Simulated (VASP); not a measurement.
# CaS (Fm-3m) in VASP: further runs

The runs below take CaS through elastic constants, with PBEsol.

Everything below comes from runs of VASP 6.6.1. Logs are shortened: lines on timing, memory, paths and dates and some standing lists are left out, and cuts for length are marked.

## 1. The cell of the first run

Symmetry: Fm-3m, No. 225, cubic system. Conventional cell: a = 5.604 Å, b = 5.604 Å, c = 5.604 Å, α = 90.00°, β = 90.00°, γ = 90.00°. Within 3.7 Å of Ca (site symmetry m-3m) lie 6 S at 2.80 Å. S (site symmetry m-3m) has 6 Ca at 2.80 Å within 3.7 Å.

## 2. Elastic constants, PBEsol

The input, INCAR:

```
ALGO = Normal
EDIFF = 1E-8
ENCUT = 500
GGA = PS
GGA_COMPAT = F
IBRION = 6
ISIF = 3
ISMEAR = 0
LASPH = T
LCHARG = T
LREAL = F
LWAVE = F
NBANDS = 15
NELM = 120
NFREE = 2
NSW = 1
POTIM = 0.015
PREC = Accurate
SIGMA = 0.01
```

The input, KPOINTS:

```
k-points
0
Gamma
  8 8 8
```

The input, POSCAR:

```
CaS
1.0
    0.0000000000      2.8020983318      2.8020983318
    2.8020983318      0.0000000000      2.8020983318
    2.8020983318      2.8020983318      0.0000000000
Ca S
1 1
Direct
    0.0000000000      0.0000000000      0.0000000000
    0.5000000000      0.5000000000      0.5000000000
```

Potentials or basis: VASP PAW PBE potentials, release 64 (Ca_sv, S).

On the command line:

```bash
cat potpaw_PBE.64/Ca_sv/POTCAR potpaw_PBE.64/S/POTCAR > POTCAR
mpirun -np 1 vasp_std > vasp.out
```

OUTCAR:

```text
EDIFF = 1E-8
   ENCUT = 500
   GGA = PS
   IBRION = 6
   ISIF = 3
   ISMEAR = 0
   LASPH = T
   LREAL = F
   NELM = 120
   NFREE = 2
   NSW = 1
   POTIM = 0.015
   PREC = Accurate

 ion  position               nearest neighbor table
   1  0.000  0.000  0.000-   2 2.80   2 2.80   2 2.80   2 2.80   2 2.80   2 2.80
   2  0.500  0.500  0.500-   1 2.80   1 2.80   1 2.80   1 2.80   1 2.80   1 2.80

  LATTYP: Found a face centered cubic cell.
 ALAT       =     5.6041966636

  Lattice vectors:

 A1 = (   0.0000000000,   2.8020983318,   2.8020983318)
 A2 = (   2.8020983318,   0.0000000000,   2.8020983318)
 A3 = (   2.8020983318,   2.8020983318,   0.0000000000)

Analysis of symmetry for initial positions (statically):
=====================================================================
 Subroutine PRICEL returns:
 Original cell was already a primitive cell.

 Routine SETGRP: Setting up the symmetry group for a
 face centered cubic supercell.

 Subroutine GETGRP returns: Found 48 space group operations
 (whereof 48 operations were pure point group operations)
 out of a pool of 48 trial point group operations.

The static configuration has the point symmetry O_h .

Analysis of symmetry for dynamics (positions and initial velocities):
=====================================================================
 Subroutine PRICEL returns:
 Original cell was already a primitive cell.

 Routine SETGRP: Setting up the symmetry group for a
 face centered cubic supercell.

 Subroutine GETGRP returns: Found 48 space group operations
 (whereof 48 operations were pure point group operations)
 out of a pool of 48 trial point group operations.

The dynamic configuration has the point symmetry O_h .

 Subroutine INISYM returns: Found 48 space group operations
 (whereof 48 operations are pure point group operations),
 and found     1 'primitive' translations

[... 764 lines left out ...]
      6       0.1677      2.00000
      7       1.3744      2.00000
      8       1.7225      2.00000
      9       7.9548      0.00000
     10       8.3100      0.00000
     11       9.5773      0.00000
     12       9.9316      0.00000
     13      10.2149      0.00000
     14      11.1634      0.00000
     15      12.6079      0.00000

 [... further k-points ...]

------------------------ aborting loop because EDIFF is reached ----------------------------------------

  FORCE on cell =-STRESS in cart. coord.  units (eV):
  Direction    XX          YY          ZZ          XY          YZ          ZX
  --------------------------------------------------------------------------------------
  -------------------------------------------------------------------------------------
  Total        0.3307618      0.3249854      0.3249854      0.0000000      0.0000000      0.0000000
  in kB       12.0433083     11.8329867     11.8329867      0.0000000      0.0000000      0.0000000
  external PRESSURE =      11.9030939 kB  Pullay stress =       0.0000000 kB
[... 17 lines left out ...]
  FREE ENERGIE OF THE ION-ELECTRON SYSTEM (eV)
  ---------------------------------------------------
  free  energy   TOTEN  =       -10.9123027282 eV

  energy  without entropy=      -10.9123027282  energy(sigma->0) =      -10.91230273

 INTERNAL STRAIN TENSORS FROM STRAINED CELLS
 ============================================

 INTERNAL STRAIN TENSOR FOR ION    1 for displacements in x,y,z  (eV/Angst):
          X           Y           Z          XY          YZ          ZX
  --------------------------------------------------------------------------------
  x    -0.00000    -0.00000     0.00000    -0.00000    -0.00000     0.00000
  y     0.00000     0.00000     0.00000    -0.00000    -0.00000     0.00000
  z     0.00000     0.00000    -0.00000    -0.00000     0.00000     0.00000

 INTERNAL STRAIN TENSORS FROM DISPLACED ATOMS
 ============================================

 INTERNAL STRAIN TENSOR FOR ION    1 for displacements in x,y,z  (eV/Angst):
          X           Y           Z          XY          YZ          ZX
  --------------------------------------------------------------------------------
  x     0.00000     0.00000     0.00000     0.00000     0.00000     0.00000
  y     0.00000     0.00000     0.00000     0.00000     0.00000     0.00000
  z     0.00000     0.00000     0.00000     0.00000     0.00000     0.00000

 INTERNAL STRAIN TENSOR FOR ION    2 for displacements in x,y,z  (eV/Angst):
          X           Y           Z          XY          YZ          ZX
  --------------------------------------------------------------------------------
  x     0.00000     0.00000     0.00000     0.00000     0.00000     0.00000
  y     0.00000     0.00000     0.00000     0.00000     0.00000     0.00000
  z     0.00000     0.00000     0.00000     0.00000     0.00000     0.00000

 Eigenvectors and eigenvalues of the dynamical matrix
 ----------------------------------------------------

   1 f  =    7.187254 THz    45.158850 2PiTHz  239.740993 cm-1    29.724081 meV
             X         Y         Z           dx          dy          dz
      0.000000  0.000000  0.000000    -0.666486   -0.000000   -0.000000
      2.802098  2.802098  2.802098     0.745517    0.000000   -0.000000
[... 21 lines left out ...]
   6 f/i=    0.001938 THz     0.012178 2PiTHz    0.064650 cm-1     0.008016 meV
             X         Y         Z           dx          dy          dz
      0.000000  0.000000  0.000000     0.184634    0.569806   -0.443878
      2.802098  2.802098  2.802098     0.165061    0.509402   -0.396823

--------------------------------------------------------------------------------------------------------

 ELASTIC MODULI CONTR FROM IONIC RELAXATION (kBar)
 Direction    XX          YY          ZZ          XY          YZ          ZX
 --------------------------------------------------------------------------------
 XX           0.0000      0.0000      0.0000      0.0000      0.0000      0.0000
 YY           0.0000      0.0000      0.0000      0.0000      0.0000      0.0000
 ZZ           0.0000      0.0000      0.0000      0.0000      0.0000      0.0000
 XY           0.0000      0.0000      0.0000      0.0000      0.0000      0.0000
 YZ           0.0000      0.0000      0.0000      0.0000      0.0000      0.0000
 ZX           0.0000      0.0000      0.0000      0.0000      0.0000      0.0000
 --------------------------------------------------------------------------------

 TOTAL ELASTIC MODULI (kBar)
 Direction    XX          YY          ZZ          XY          YZ          ZX
 --------------------------------------------------------------------------------
 XX        1506.2630    230.4509    230.4509     -0.0000     -0.0000     -0.0000
 YY         230.4509   1506.2630    230.4509      0.0000      0.0000     -0.0000
 ZZ         230.4509    230.4509   1506.2630     -0.0000      0.0000     -0.0000
 XY          -0.0000      0.0000     -0.0000    339.3255      0.0000      0.0000
 YZ          -0.0000      0.0000      0.0000      0.0000    339.3255      0.0000
 ZX          -0.0000     -0.0000     -0.0000      0.0000      0.0000    339.3255
 --------------------------------------------------------------------------------
```

OSZICAR:

```text
N       E                     dE             d eps       ncg     rms          rms(c)
DAV:   1     0.107576465118E+03    0.10758E+03   -0.73442E+03   870   0.973E+02
[... 211 lines left out ...]
DAV:   6    -0.109123069003E+02    0.17469E-05   -0.61556E-07  2484   0.530E-03    0.168E-02
DAV:   7    -0.109123140513E+02   -0.71509E-05   -0.73886E-05  2085   0.467E-02    0.153E-01
DAV:   8    -0.109123217592E+02   -0.77080E-05   -0.18566E-05  2078   0.211E-02    0.241E-01
DAV:   9    -0.109123100339E+02    0.11725E-04   -0.44709E-06  2036   0.105E-02    0.156E-01
DAV:  10    -0.109123032854E+02    0.67484E-05   -0.92509E-06  2190   0.140E-02    0.461E-02
DAV:  11    -0.109123027254E+02    0.56002E-06   -0.16176E-06  2302   0.623E-03    0.293E-03
DAV:  12    -0.109123027282E+02   -0.27969E-08   -0.53712E-08  1966   0.145E-03
  17 F= -.10912303E+02 E0= -.10912303E+02  d E =-.238869E-15
```

stdout:

```text
POSCAR found type information on POSCAR CaS
 POSCAR found :  2 types and       2 ions
 scaLAPACK will be used
 -----------------------------------------------------------------------------
|                                                                             |
|                                                                             |
|     You enforced a specific xc type in the INCAR file but a different       |
|     I HOPE YOU KNOW WHAT YOU ARE DOING!                                     |
[... 32 lines left out ...]
 Finite differences progress:
 bond charge predicted
 Finite differences progress:
 bond charge predicted
 Finite differences progress:
 bond charge predicted
 Finite differences progress:
 bond charge predicted
 Finite differences progress:
 bond charge predicted
 Finite differences progress:
 bond charge predicted
 Finite differences progress:
```

Run time: 6.4 min. Hardware: 1 thread of Intel Xeon 6975P-C (Granite Rapids), shared host; peak memory 0.3 GiB.

What came out:

```
Elastic constants C11, C12, C44                         : 152, 24, 34 GPa
Voigt bulk modulus                                      : 67 GPa
Highest phonon frequency at Γ, LO-TO splitting left out : 240 cm⁻¹
```

Phonon frequencies in cm⁻¹ (negative: imaginary):
| q point | frequencies |
| --- | --- |
| (0.000, 0.000, 0.000) | 0 0 0 240 240 240 |

Elastic tensor in Voigt notation (GPa, in the Cartesian axes of the cell as first typed):
```
152  24  24   0   0   0
 24 152  24   0   0   0
 24  24 152   0   0   0
  0   0   0  34   0   0
  0   0   0   0  34   0
  0   0   0   0   0  34
```

Clamped-ion elastic tensor (GPa):
```
152  24  24   0   0   0
 24 152  24   0   0   0
 24  24 152   0   0   0
  0   0   0  34   0   0
  0   0   0   0  34   0
  0   0   0   0   0  34
```

Pressure term: the cell is under a pressure of 1.2 GPa, the mean of the first three numbers on the first "in kB" line of OUTCAR. That line isn't among those quoted here. By convention, VASP's IBRION = 6 tables give the curvature of the energy in logarithmic strain, while the moduli and stability follow from the slopes of stress against strain. In a stressed cell the two differ by the pressure in the nine constants of the upper-left block (C11, C12, …, C33). So 1.2 GPa was added to those nine, and the others, such as C44, are unchanged. That makes C11 152 GPa in place of 151, and the Voigt bulk modulus 67 GPa in place of 66. The table in the OUTCAR excerpt is as VASP printed it.

Caveat: the cell is under stress, which shifts elastic constants; the PAW data sets were made with another functional, which shifts forces and pressure a little.

## 3. Elastic constants, PBEsol

This run uses another cell than the first one, of 22.36 Å³/atom.

The input, INCAR:

```
PREC = Accurate
ENCUT = 500
EDIFF = 1E-8
ISMEAR = 0
SIGMA = 0.01
LREAL = False
LASPH = True
NELM = 120
ALGO = Normal
ISIF = 3
LWAVE = False
LCHARG = True
GGA = PS
NBANDS = 15
IBRION = 6
NFREE = 2
POTIM = 0.015
NSW = 1
GGA_COMPAT = False
```

The input, KPOINTS:

```
regular mesh
0
Gamma
  8 8 8
```

The input, POSCAR:

```
CaS
1.0
    0.0000000000      2.8171705071      2.8171705071
    2.8171705071      0.0000000000      2.8171705071
    2.8171705071      2.8171705071      0.0000000000
Ca S
1 1
Direct
    0.0000000000      0.0000000000      0.0000000000
    0.5000000000      0.5000000000      0.5000000000
```

Potentials or basis: VASP PAW PBE potentials, release 64 (Ca_sv, S).

On the command line:

```bash
cat potpaw_PBE.64/Ca_sv/POTCAR potpaw_PBE.64/S/POTCAR > POTCAR
mpirun -np 1 vasp_std > vasp.out
```

OUTCAR:

```text
PREC = Accurate
   ENCUT = 500
   EDIFF = 1E-8
   ISMEAR = 0
   LREAL = False
   LASPH = True
   NELM = 120
   ISIF = 3
   GGA = PS
   IBRION = 6
   NFREE = 2
   POTIM = 0.015
   NSW = 1

 ion  position               nearest neighbor table
   1  0.000  0.000  0.000-   2 2.82   2 2.82   2 2.82   2 2.82   2 2.82   2 2.82
   2  0.500  0.500  0.500-   1 2.82   1 2.82   1 2.82   1 2.82   1 2.82   1 2.82

  LATTYP: Found a face centered cubic cell.
 ALAT       =     5.6343410142

  Lattice vectors:

 A1 = (   0.0000000000,   2.8171705071,   2.8171705071)
 A2 = (   2.8171705071,   0.0000000000,   2.8171705071)
 A3 = (   2.8171705071,   2.8171705071,   0.0000000000)

Analysis of symmetry for initial positions (statically):
=====================================================================
 Subroutine PRICEL returns:
 Original cell was already a primitive cell.

 Routine SETGRP: Setting up the symmetry group for a
 face centered cubic supercell.

 Subroutine GETGRP returns: Found 48 space group operations
 (whereof 48 operations were pure point group operations)
 out of a pool of 48 trial point group operations.

The static configuration has the point symmetry O_h .

Analysis of symmetry for dynamics (positions and initial velocities):
=====================================================================
 Subroutine PRICEL returns:
 Original cell was already a primitive cell.
[... 798 lines left out ...]
  in kB        1.6798494      1.4823038      1.4823038      0.0000000     -0.0000000      0.0000000
  external PRESSURE =       1.5481524 kB  Pullay stress =       0.0000000 kB
[... 17 lines left out ...]
  FREE ENERGIE OF THE ION-ELECTRON SYSTEM (eV)
  ---------------------------------------------------
  free  energy   TOTEN  =       -10.9156023430 eV

  energy  without entropy=      -10.9156023430  energy(sigma->0) =      -10.91560234

 INTERNAL STRAIN TENSORS FROM STRAINED CELLS
 ============================================

 INTERNAL STRAIN TENSOR FOR ION    1 for displacements in x,y,z  (eV/Angst):
          X           Y           Z          XY          YZ          ZX
  --------------------------------------------------------------------------------
  x     0.00000     0.00000    -0.00000     0.00000     0.00000    -0.00000
  y     0.00000     0.00000    -0.00000     0.00000    -0.00000     0.00000
  z    -0.00000    -0.00000     0.00000     0.00000     0.00000    -0.00000

 INTERNAL STRAIN TENSORS FROM DISPLACED ATOMS
 ============================================

 INTERNAL STRAIN TENSOR FOR ION    1 for displacements in x,y,z  (eV/Angst):
          X           Y           Z          XY          YZ          ZX
  --------------------------------------------------------------------------------
  x     0.00000     0.00000     0.00000     0.00000     0.00000     0.00000
  y     0.00000     0.00000     0.00000     0.00000     0.00000     0.00000
  z     0.00000     0.00000     0.00000     0.00000     0.00000     0.00000

 INTERNAL STRAIN TENSOR FOR ION    2 for displacements in x,y,z  (eV/Angst):
          X           Y           Z          XY          YZ          ZX
  --------------------------------------------------------------------------------
  x     0.00000     0.00000     0.00000     0.00000     0.00000     0.00000
  y     0.00000     0.00000     0.00000     0.00000     0.00000     0.00000
  z     0.00000     0.00000     0.00000     0.00000     0.00000     0.00000

 Eigenvectors and eigenvalues of the dynamical matrix
 ----------------------------------------------------

   1 f  =    6.946550 THz    43.646459 2PiTHz  231.711958 cm-1    28.728608 meV
             X         Y         Z           dx          dy          dz
      0.000000  0.000000  0.000000     0.000000    0.666661    0.000000
      2.817171  2.817171  2.817171     0.000000   -0.745361    0.000000
[... 21 lines left out ...]
   6 f/i=    0.000251 THz     0.001577 2PiTHz    0.008373 cm-1     0.001038 meV
             X         Y         Z           dx          dy          dz
      0.000000  0.000000  0.000000     0.000000    0.000000    0.745361
      2.817171  2.817171  2.817171     0.000000    0.000000    0.666661

--------------------------------------------------------------------------------------------------------

 ELASTIC MODULI CONTR FROM IONIC RELAXATION (kBar)
 Direction    XX          YY          ZZ          XY          YZ          ZX
 --------------------------------------------------------------------------------
 XX           0.0000      0.0000      0.0000      0.0000      0.0000      0.0000
 YY           0.0000      0.0000      0.0000      0.0000      0.0000      0.0000
 ZZ           0.0000      0.0000      0.0000      0.0000      0.0000      0.0000
 XY           0.0000      0.0000      0.0000      0.0000      0.0000      0.0000
 YZ           0.0000      0.0000      0.0000      0.0000      0.0000      0.0000
 ZX           0.0000      0.0000      0.0000      0.0000      0.0000      0.0000
 --------------------------------------------------------------------------------

 TOTAL ELASTIC MODULI (kBar)
 Direction    XX          YY          ZZ          XY          YZ          ZX
 --------------------------------------------------------------------------------
 XX        1409.5061    230.5741    230.5741      0.0000      0.0000     -0.0000
 YY         230.5741   1409.5061    230.5741      0.0000      0.0000      0.0000
 ZZ         230.5741    230.5741   1409.5061      0.0000      0.0000     -0.0000
 XY           0.0000      0.0000      0.0000    338.4489      0.0000      0.0000
 YZ           0.0000      0.0000      0.0000      0.0000    338.4489     -0.0000
 ZX          -0.0000      0.0000     -0.0000      0.0000     -0.0000    338.4489
 --------------------------------------------------------------------------------
```

stdout:

```text
POSCAR found type information on POSCAR CaS
 POSCAR found :  2 types and       2 ions
 scaLAPACK will be used
 -----------------------------------------------------------------------------
|                                                                             |
|                                                                             |
|     You enforced a specific xc type in the INCAR file but a different       |
|     I HOPE YOU KNOW WHAT YOU ARE DOING!                                     |
[... 32 lines left out ...]
 Finite differences progress:
 bond charge predicted
 Finite differences progress:
 bond charge predicted
 Finite differences progress:
 bond charge predicted
 Finite differences progress:
 bond charge predicted
 Finite differences progress:
 bond charge predicted
 Finite differences progress:
 bond charge predicted
 Finite differences progress:
```

Run time: 7.3 min. Hardware: 1 thread of Intel Xeon 6975P-C (Granite Rapids), shared host; peak memory 0.31 GiB.

What came out:

```yaml
Elastic_constants_C11_C12_C44: 141, 23, 34 GPa
Voigt_bulk_modulus: 63 GPa
Highest_phonon_frequency_at_Γ_LO-TO_splitting_left_out: 232 cm⁻¹
```

Phonon frequencies in cm⁻¹ (negative: imaginary):
| q point | frequencies |
| --- | --- |
| (0.000, 0.000, 0.000) | 0 0 0 232 232 232 |

Elastic tensor in Voigt notation (GPa, in the Cartesian axes of the cell as first typed):
```
141  23  23   0   0   0
 23 141  23   0   0   0
 23  23 141   0   0   0
  0   0   0  34   0   0
  0   0   0   0  34   0
  0   0   0   0   0  34
```

Clamped-ion elastic tensor (GPa):
```
141  23  23   0   0   0
 23 141  23   0   0   0
 23  23 141   0   0   0
  0   0   0  34   0   0
  0   0   0   0  34   0
  0   0   0   0   0  34
```

Pressure term: here the cell is under a pressure of 0.15 GPa, so 0.15 GPa was added to the nine constants of the upper-left block (C11, C12, …, C33). The stress quoted in this step is from later in the run. The table in the OUTCAR excerpt is as VASP printed it.

Caveat: the PAW data sets were made with another functional, which shifts forces and pressure a little.
